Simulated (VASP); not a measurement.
System: CdSe, a slab with vacuum.

```
CELL_PARAMETERS angstrom
4.41311 0.00000 0.00000
-2.20655 3.82186 0.00000
0.00000 0.00000 24.60000
ATOMIC_POSITIONS crystal
Cd 0.33333 0.66667 0.33106
Se 0.66667 0.33333 0.33561
```

Base run:

- Program: VASP 6.6.1
- Functional: PBE
- Potentials or basis: VASP PAW PBE potentials, release 64 (Cd, Se)
- Cutoff: 400 eV
- k mesh: 6 × 6 × 1
- Occupations: gaussian, width 0.01 eV
- Spin: no spin polarisation

Its results: band gap on the k mesh 1.17 eV.

Task: The run is repeated on the same cell with these changes: functional from PBE to r2SCAN; cutoff from 400 eV to 440 eV; further incar settings from ALGO = Normal; EDIFF = 1e-06; NBANDS = 16; NELMDL = -8 to ALGO = Normal; EDIFF = 1e-06; NBANDS = 16. What comes out?

Result: Band gap on the k mesh 1.65 eV.

Timing: of two timed runs behind this (inputs of 2 atoms), the shorter needed 77 s of wall time and the longer 6.9 min, on one MPI rank of Intel Xeon (Emerald Rapids) or Intel Xeon 8481C. The hosts were shared with other jobs, which can slow a run.
